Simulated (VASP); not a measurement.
Set up this calculation in VASP 6.6.1, as the native input.

* Task: single point
* Functional: PBEsol
* Potentials or basis: VASP PAW PBE potentials, release 64 (In_d, Sb)
* Cutoff: 500 eV
* k mesh: 4 × 4 × 4
* Occupations: fermi-dirac, width 0.2 eV
* Spin: no spin polarisation
* Dipole correction: no
* Further INCAR settings: ALGO = Normal; EDIFF = 1e-06; NBANDS = 16

The structure of InSb lies in POSCAR:

```
InSb
1.0
    0.0000000000      3.2795130034      3.2795130034
    3.2795130034      0.0000000000      3.2795130034
    3.2795130034      3.2795130034      0.0000000000
In Sb
1 1
Direct
    0.0000000000      0.0000000000      0.0000000000
    0.2500000000      0.2500000000      0.2500000000
```

One way to write it, as run:

INCAR

```
SYSTEM = InSb
ALGO = Normal
EDIFF = 1E-6
ENCUT = 500
GGA = PS
GGA_COMPAT = .FALSE.
ISIF = 2
ISMEAR = -1
LASPH = .TRUE.
LCHARG = .FALSE.
LREAL = .FALSE.
LWAVE = .FALSE.
NBANDS = 16
NELM = 120
PREC = Accurate
SIGMA = 0.2
```

KPOINTS

```
k-points
0
G
  4 4 4
  0 0 0
```

Potentials or basis: VASP PAW PBE potentials, release 64 (In_d, Sb).

Command:

```console
$ cat potpaw_PBE.64/In_d/POTCAR potpaw_PBE.64/Sb/POTCAR > POTCAR
$ mpirun -np 1 vasp_std > vasp.out
```

Results of the run:

```json
{
 "Pressure": "-0.1 GPa",
 "Band gap on the k mesh": "zero (filled and empty bands touch)"
}
```

Caveat: the k points lie up to 0.41 Å⁻¹ apart; semilocal functionals underestimate gaps, and a narrow one can read as zero; the PAW data sets were made with another functional, which shifts forces and pressure a little; spin-orbit coupling is left out, which moves the levels of the heavy elements.

Wall time 9.3 s on 1 thread of Intel Xeon 8481C (shared host), peak memory 0.2 GiB.
